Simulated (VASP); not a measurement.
# Y (P6_3/mmc) in VASP: notebook, part 2 of 2

VASP 6.6.1. The steps go on from the part before.

### Step 5. Single point, PBE (29.29 Å³/atom)

This run uses another cell than the first one, of 29.29 Å³/atom.

Contents of INCAR:

```
ALGO     = Normal         # electronic algorithm
EDIFF    = 1E-6           # SCF threshold, eV
ENCUT    = 520            # plane-wave cutoff, eV
GGA      = PE             # functional
ISIF     = 2              # what is computed and relaxed
ISMEAR   = -1             # smearing method
LASPH    = T              # aspherical terms in the spheres
LCHARG   = T              # write CHGCAR
LELF     = T              # ELF
LREAL    = F              # projectors in reciprocal space
LVHAR    = T            
LWAVE    = F              # write WAVECAR
NBANDS   = 30             # bands
NELM     = 80             # most SCF steps
PREC     = Accurate       # precision mode
SIGMA    = 0.08           # smearing width, eV
```

Contents of KPOINTS:

```
k-points
0
Gamma
  10 10 3
```

Contents of POSCAR:

```
Y
1.0
    3.4787162767      0.0000000000      0.0000000000
   -1.7393581383      3.0126566682      0.0000000000
    0.0000000000      0.0000000000     11.1799858700
Y
4
Direct
    0.0000000000      0.0000000000      0.0000000000
    0.0000000000      0.0000000000      0.5000000000
    0.3333333333      0.6666666667      0.2500000000
    0.6666666667      0.3333333333      0.7500000000
```

Potentials or basis: VASP PAW PBE potentials, release 64 (Y_sv).

The run is started by

```
$ cat potpaw_PBE.64/Y_sv/POTCAR > POTCAR
$ mpirun -np 1 vasp_std > vasp.out
```

OUTCAR:

```text
EDIFF = 1E-6
   ENCUT = 520
   GGA = PE
   ISIF = 2
   ISMEAR = -1
   LASPH = T
   LREAL = F
   NELM = 80
   PREC = Accurate

 ion  position               nearest neighbor table
   1  0.000  0.000  0.000-   3 3.44   4 3.44   3 3.44   4 3.44   4 3.44   3 3.44
   2  0.000  0.000  0.500-   3 3.44   4 3.44   3 3.44   4 3.44   4 3.44   3 3.44
   3  0.333  0.667  0.250-   1 3.44   2 3.44   1 3.44   2 3.44   1 3.44   2 3.44
   4  0.667  0.333  0.750-   1 3.44   2 3.44   1 3.44   2 3.44   1 3.44   2 3.44

  LATTYP: Found a hexagonal cell.
 ALAT       =     3.4787162767
 C/A-ratio  =     3.2138251529

  Lattice vectors:

 A1 = (   3.4787162767,   0.0000000000,   0.0000000000)
 A2 = (  -1.7393581383,   3.0126566682,   0.0000000000)
 A3 = (   0.0000000000,   0.0000000000,  11.1799858700)

Analysis of symmetry for initial positions (statically):
=====================================================================
 Subroutine PRICEL returns:
 Original cell was already a primitive cell.

 Routine SETGRP: Setting up the symmetry group for a
 hexagonal supercell.
[... 170 lines left out ...]

  energy without entropy =      -25.48371372  energy(sigma->0) =      -25.54004011

 E-fermi :   3.6169     XC(G=0):  -9.8757

 val. band max:        3.6138220757   @ k =   0.2000   0.0000   0.3333
 cond. band min:       3.6604020404   @ k =   0.2000   0.0000   0.3333
 fundamental gap:      0.0465799646
 Fermi energy:         3.6168561805

 k-point     1 :       0.0000    0.0000    0.0000
  band No.  band energies     occupation
      1     -38.8179      2.00000
      2     -38.7657      2.00000
      3     -38.7614      2.00000
      4     -38.7085      2.00000
      5     -19.2369      2.00000
      6     -18.8476      2.00000
[... 781 lines left out ...]
     29       5.7445      0.00000
     30       6.0906      0.00000

 [... further k-points ...]

------------------------ aborting loop because EDIFF is reached ----------------------------------------

  FORCE on cell =-STRESS in cart. coord.  units (eV):
  Direction    XX          YY          ZZ          XY          YZ          ZX
  --------------------------------------------------------------------------------------
  -------------------------------------------------------------------------------------
  Total        3.4244680      3.4244680      3.4295300      0.0000000      0.0000000     -0.0000000
  in kB       46.8267250     46.8267250     46.8959435      0.0000000      0.0000000     -0.0000000
  external PRESSURE =      46.8497978 kB  Pullay stress =       0.0000000 kB

 VOLUME and BASIS-vectors are now :
 -----------------------------------------------------------------------------
  energy-cutoff  :      520.00
  volume of cell :      117.17
      direct lattice vectors                 reciprocal lattice vectors
     3.478716277  0.000000000  0.000000000     0.287462363  0.165966472  0.000000000
    -1.739358138  3.012656668  0.000000000     0.000000000  0.331932945  0.000000000
     0.000000000  0.000000000 11.179985870     0.000000000  0.000000000  0.089445551

 POSITION                                       TOTAL-FORCE (eV/Angst)
 -----------------------------------------------------------------------------------
      0.00000      0.00000      0.00000        -0.000000      0.000000     -0.000000
      0.00000      0.00000      5.58999        -0.000000      0.000000     -0.000000
     -0.00000      2.00844      2.79500         0.000000     -0.000000      0.000000
      1.73936      1.00422      8.38499        -0.000000      0.000000     -0.000000
 -----------------------------------------------------------------------------------
    total drift:                                0.000000     -0.000000      0.000000

  FREE ENERGIE OF THE ION-ELECTRON SYSTEM (eV)
  ---------------------------------------------------
  free  energy   TOTEN  =       -25.5963665080 eV

  energy  without entropy=      -25.4837137192  energy(sigma->0) =      -25.54004011
```

stdout:

```text
POSCAR found type information on POSCAR Y
 POSCAR found :  1 types and       4 ions
 scaLAPACK will be used
 LDA part: xc-table for (Slater+PW92), standard interpolation
 POSCAR, INCAR and KPOINTS ok, starting setup
 FFT: planning ... GRIDC
 FFT: planning ... GRID_SOFT
 FFT: planning ... GRID
 WAVECAR not read
 entering main loop
```

Run time: 89 s. Hardware: 1 thread of Intel Xeon 8481C, shared host; peak memory 0.28 GiB.

What came out:

* Free energy: -25.5964 eV
* Pressure: 4.7 GPa
* Band gap on the k mesh: zero (bands 22 and 23 overlap by 1.21 eV)

Caveat: the cell stands under pressure.

### Step 6. Single point, PBE

This run uses another cell than the first one, of 16.27 Å³/atom.

Contents of INCAR:

```
SYSTEM = Y
  PREC = Accurate
  ENCUT = 520
  EDIFF = 1E-7
  ISMEAR = -1
  SIGMA = 0.08
  LREAL = .False.
  LASPH = .True.
  NELM = 100
  ALGO = Normal
  ISIF = 2
  LWAVE = .False.
  LCHARG = .False.
  GGA = PE
  NBANDS = 30
```

Contents of KPOINTS:

```
regular mesh
0
Gamma
  10 10 3
  0 0 0
```

Contents of POSCAR:

```
Y
1.0
    2.8702305473      0.0000000000      0.0000000000
   -1.4351152737      2.4856925687      0.0000000000
    0.0000000000      0.0000000000      9.1237463633
Y
4
Direct
    0.0000000000      0.0000000000      0.0000000000
    0.0000000000      0.0000000000      0.5000000000
    0.3333333333      0.6666666667      0.2500000000
    0.6666666667      0.3333333333      0.7500000000
```

Potentials or basis: VASP PAW PBE potentials, release 64 (Y_sv).

The run is started by

```
$ cat potpaw_PBE.64/Y_sv/POTCAR > POTCAR
$ mpirun -np 1 vasp_std > vasp.out
```

OUTCAR:

```text
SYSTEM = Y
   PREC = Accurate
   ENCUT = 520
   EDIFF = 1E-7
   ISMEAR = -1
   LREAL = .False.
   LASPH = .True.
   NELM = 100
   ISIF = 2
   GGA = PE

 ion  position               nearest neighbor table
   1  0.000  0.000  0.000-   3 2.82   4 2.82   4 2.82   3 2.82   4 2.82   3 2.82   3 4.02   4 4.02
                             3 4.02   4 4.02   3 4.02   4 4.02
   2  0.000  0.000  0.500-   3 2.82   4 2.82   4 2.82   3 2.82   4 2.82   3 2.82   3 4.02   4 4.02
                             3 4.02   4 4.02   3 4.02   4 4.02
   3  0.333  0.667  0.250-   1 2.82   2 2.82   1 2.82   2 2.82   1 2.82   2 2.82   1 4.02   2 4.02
                             1 4.02   2 4.02   1 4.02   2 4.02
   4  0.667  0.333  0.750-   1 2.82   2 2.82   1 2.82   2 2.82   1 2.82   2 2.82   1 4.02   2 4.02
                             1 4.02   2 4.02   1 4.02   2 4.02

  LATTYP: Found a hexagonal cell.
 ALAT       =     2.8702305473
 C/A-ratio  =     3.1787503523

  Lattice vectors:

 A1 = (   2.8702305473,   0.0000000000,   0.0000000000)
 A2 = (  -1.4351152737,   2.4856925687,   0.0000000000)
 A3 = (   0.0000000000,   0.0000000000,   9.1237463633)

Analysis of symmetry for initial positions (statically):
=====================================================================
 Subroutine PRICEL returns:
 Original cell was already a primitive cell.

 Routine SETGRP: Setting up the symmetry group for a
 hexagonal supercell.

 Subroutine GETGRP returns: Found 24 space group operations
 (whereof 12 operations were pure point group operations)
 out of a pool of 24 trial point group operations.

The static configuration has the point symmetry D_3d.
 The point group associated with its full space group is D_6h.

Analysis of symmetry for dynamics (positions and initial velocities):
=====================================================================
 Subroutine PRICEL returns:
 Original cell was already a primitive cell.

 Routine SETGRP: Setting up the symmetry group for a
 hexagonal supercell.

[... 129 lines left out ...]
     AMIX_MAG =   1.60;   BMIX_MAG =  1.00
  volume/ion in A,a.u.               =      16.27       109.82
  Fermi-wavevector in a.u.,A,eV,Ry     =   1.436746  2.715056 28.085668  2.064238
  Thomas-Fermi vector in A             =   2.555900
   LORBIT       =      0    0 simple, 1 ext, 2 COOP (PROOUT), +10 PAW based schemes
   GGA     = PE    functional components
   LHFCALC =     F    Hartree Fock is set to
   AEXX    =    0.0000 exact exchange contribution
   IVDW    =     0    specifies the selected vdW correction
   LEPSILON=     F    determine dielectric tensor
   LRPA    =     F    only Hartree local field effects (RPA)
 non-spin polarized calculation
  energy-cutoff  :      520.00
  volume of cell :       65.09
 maximum number of plane-waves:      1766
 NGX is ok and might be reduce to    24

 number of electron      43.9999998 magnetization

 Free energy of the ion-electron system (eV)
  ---------------------------------------------------
  ext. energy  EPLUGINS =         0.00000000
  ---------------------------------------------------
  free energy    TOTEN  =       -16.09828743 eV

  energy without entropy =      -16.03324718  energy(sigma->0) =      -16.06576730

 E-fermi :   7.4799     XC(G=0): -12.5843

 val. band max:        7.4262293685   @ k =   0.3000   0.3000   0.3333
 cond. band min:       7.4831765184   @ k =   0.3000   0.3000   0.0000
 fundamental gap:      0.0569471499
 Fermi energy:         7.4798714850

 k-point     1 :       0.0000    0.0000    0.0000
  band No.  band energies     occupation
      1     -34.9748      2.00000
      2     -34.5296      2.00000
      3     -34.4641      2.00000
      4     -33.9658      2.00000
      5     -16.8056      2.00000
      6     -14.9323      2.00000
[... 781 lines left out ...]
     29      12.0718      0.00000
     30      12.6747      0.00000

 [... further k-points ...]

------------------------ aborting loop because EDIFF is reached ----------------------------------------

  FORCE on cell =-STRESS in cart. coord.  units (eV):
  Direction    XX          YY          ZZ          XY          YZ          ZX
  --------------------------------------------------------------------------------------
  -------------------------------------------------------------------------------------
  Total       31.1506688     31.1506688     31.2296848     -0.0000000     -0.0000000      0.0000000
  in kB      766.7266478    766.7266478    768.6715085     -0.0000000     -0.0000000      0.0000000
  external PRESSURE =     767.3749347 kB  Pullay stress =       0.0000000 kB

 VOLUME and BASIS-vectors are now :
 -----------------------------------------------------------------------------
  energy-cutoff  :      520.00
  volume of cell :       65.09
      direct lattice vectors                 reciprocal lattice vectors
     2.870230547  0.000000000  0.000000000     0.348404068  0.201151183  0.000000000
    -1.435115274  2.485692569  0.000000000     0.000000000  0.402302365  0.000000000
     0.000000000  0.000000000  9.123746363     0.000000000  0.000000000  0.109604099

 POSITION                                       TOTAL-FORCE (eV/Angst)
 -----------------------------------------------------------------------------------
      0.00000      0.00000      0.00000         0.000000      0.000000      0.000000
      0.00000      0.00000      4.56187        -0.000000      0.000000      0.000000
     -0.00000      1.65713      2.28094         0.000000     -0.000000     -0.000000
      1.43512      0.82856      6.84281        -0.000000      0.000000     -0.000000
 -----------------------------------------------------------------------------------
    total drift:                               -0.000000      0.000000      0.000000

  FREE ENERGIE OF THE ION-ELECTRON SYSTEM (eV)
  ---------------------------------------------------
  free  energy   TOTEN  =       -16.0982874303 eV

  energy  without entropy=      -16.0332471789  energy(sigma->0) =      -16.06576730
```

Run time: 44 s. Hardware: 1 thread of Intel Xeon 8481C, shared host; peak memory 0.22 GiB.

What came out:

* Free energy: -16.0983 eV
* Pressure: 76.7 GPa
* Band gap on the k mesh: zero (bands 22 and 23 overlap by 2.17 eV)

Stress tensor (GPa, compression positive):
```
76.67  0.00  0.00
 0.00 76.67  0.00
 0.00  0.00 76.87
```

Levels at points of the mesh, in eV from the Fermi level:
```csv
k point,band 18,band 19,band 20,band 21,band 22,band 23,band 24,band 25,band 26,band 27
"(0.00, 0.00, 0.00)",-3.28,-2.58,-2.57,1.53,1.53,1.62,1.67,1.67,1.72,2.41
"(0.50, 0.00, 0.00)",-3.82,-3.15,-2.23,-1.56,-0.57,-0.50,0.99,1.38,2.62,3.80
```

Caveat: the cell stands under pressure.

### Step 7. Summary

| cell | gap on the mesh (eV) | pressure (GPa) |
| --- | --- | --- |
| a = 2.656, b = 2.656, c = 8.524 Å, angles 90.0, 90.0, 120.0°, 4 atoms | none | 147.3 |
| a = 2.870, b = 2.870, c = 9.124 Å, angles 90.0, 90.0, 120.0°, 4 atoms | none | 76.7 |
| a = 3.479, b = 3.479, c = 11.180 Å, angles 90.0, 90.0, 120.0°, 4 atoms | none | 4.7 |

Alike in all rows: task single point; level PBE; potentials or basis VASP PAW PBE potentials, release 64 (Y_sv); no spin polarisation; k mesh 10 × 10 × 3; cutoff (eV) 520; smearing fermi-dirac 0.08 eV.

Caveats: the cell stands under pressure.

Absolute energies hang on the potentials; compare differences alone.

The gap in the log of VASP goes by the Fermi energy; the results here count the filled bands.